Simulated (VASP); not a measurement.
The system is Si6As.

```xyz
7
Lattice="5.0286 0.0000 0.0000 -2.5143 4.3549 0.0000 0.0000 0.0000 5.0680" Properties=species:S:1:pos:R:3 pbc="T T T"
Si    0.8296    1.4596    0.0000
Si    0.8355    4.3436    0.0000
Si   -1.6651    2.9066    0.0000
Si    1.6651    2.9066    0.0000
Si   -0.8296    1.4596    0.0000
Si   -0.8355    4.3436    0.0000
As    2.5143    1.4516    2.5340
```

The cell was generated, and may not be a known phase.

| Property | Result |
| --- | --- |
| Program | VASP 6.6.1 |
| Task | relaxation of cell and atoms |
| Functional | PBE |
| Potentials or basis | VASP PAW PBE potentials, release 64 (Si, As) |
| Cutoff | 500 eV |
| k mesh | 4 × 4 × 3 |
| Occupations | gaussian, width 0.2 eV |
| Spin | no spin polarisation |

At the start: pressure 178.8 GPa; volume 15.85 Å³/atom.

Problem. How do energy, volume and symmetry change on relaxing?

Solution. Over 32 steps the energy falls by 6666.7 meV/atom and the volume is 19.67 Å³/atom (+24.1 %); space group P6/mmm (No. 191, to 0.1 Å) before and after.

Step by step:
| step | energy change (eV) | largest force (eV/Å) | pressure (GPa) | volume (Å³) |
| --- | --- | --- | --- | --- |
| 1 | 0.0000 | 2.8754 | 178.81 | 110.98 |
| 2 | -27.0771 | 1.5856 | -4.62 | 568.67 |
| 3 | -29.2920 | 1.5711 | -5.22 | 509.53 |
| 4 | -31.4636 | 1.4837 | -5.83 | 458.13 |
| 5 | -42.3120 | 1.0856 | -6.95 | 255.96 |
| 6 | -42.4129 | 5.7068 | 15.67 | 176.20 |
| 7 | -43.7881 | 2.2990 | -4.70 | 226.23 |
| 8 | -44.1132 | 4.0430 | 2.49 | 198.03 |
| 9 | -44.1924 | 3.2733 | -1.61 | 209.43 |
| 10 | -44.2099 | 3.4479 | -0.78 | 206.73 |
| 11 | -44.9154 | 1.1162 | -4.51 | 206.68 |
| 12 | -45.1003 | 0.1519 | -4.11 | 206.73 |
| 13 | -45.3150 | 0.5122 | 0.33 | 189.22 |
| 14 | -45.3201 | 0.4421 | -0.35 | 191.35 |
| 15 | -45.4157 | 0.0823 | -0.08 | 186.43 |
| 16 | -45.4650 | 0.5568 | 0.36 | 180.87 |
| 17 | -45.5416 | 0.4307 | -0.32 | 178.85 |
| 18 | -45.6597 | 0.1606 | -1.85 | 173.66 |
| 19 | -45.8570 | 0.3053 | -3.33 | 162.03 |
| 20 | -46.8242 | 0.9294 | -0.64 | 133.45 |
| 21 | -46.4531 | 0.6396 | -3.96 | 147.10 |
| 22 | -46.1121 | 0.4760 | -3.42 | 156.84 |
| 23 | -46.4428 | 0.6301 | -4.03 | 149.08 |
| 24 | -46.4511 | 0.6360 | -4.02 | 148.31 |
| 25 | -46.4791 | 0.6031 | -3.54 | 145.12 |
| 26 | -46.4791 | 0.6030 | -3.54 | 145.12 |
| 27 | -46.5301 | 0.5647 | -2.95 | 143.74 |
| 28 | -46.6321 | 0.4366 | -0.85 | 139.64 |
| 29 | -46.5563 | 0.2502 | 4.45 | 131.66 |
| 30 | -46.6502 | 0.3584 | 0.65 | 137.19 |
| 31 | -46.6602 | 0.2286 | 0.43 | 137.37 |
| 32 | -46.6671 | 0.0073 | 0.08 | 137.68 |

Final structure:
```xyz
7
Lattice="7.0597 0.0000 0.0000 -3.5299 6.1139 0.0000 0.0000 0.0000 3.1898" Properties=species:S:1:pos:R:3 pbc="T T T"
Si    1.1623    2.0377    0.0000
Si    1.1840    6.1016    0.0000
Si   -2.3463    4.0885    0.0000
Si    2.3463    4.0885    0.0000
Si   -1.1623    2.0377    0.0000
Si   -1.1840    6.1016    0.0000
As    3.5299    2.0380    1.5949
```

Caveat: the k points lie up to 0.66 Å⁻¹ apart in the final cell, too coarse for converged energies and pressures of a metal; the volume moved by over 15 % at a fixed basis, so the end points are rough; an odd number of electrons without spin polarisation forces a metal; a magnetic or distorted state may lie lower.

Timing: the PBE cell relaxation behind this (7 atoms in its input) needed 5.8 min of wall time on one MPI rank of Intel Xeon 8481C. Launch command: `mpirun -np 1 vasp_std > vasp.out`. The host was shared, so the time is rough.
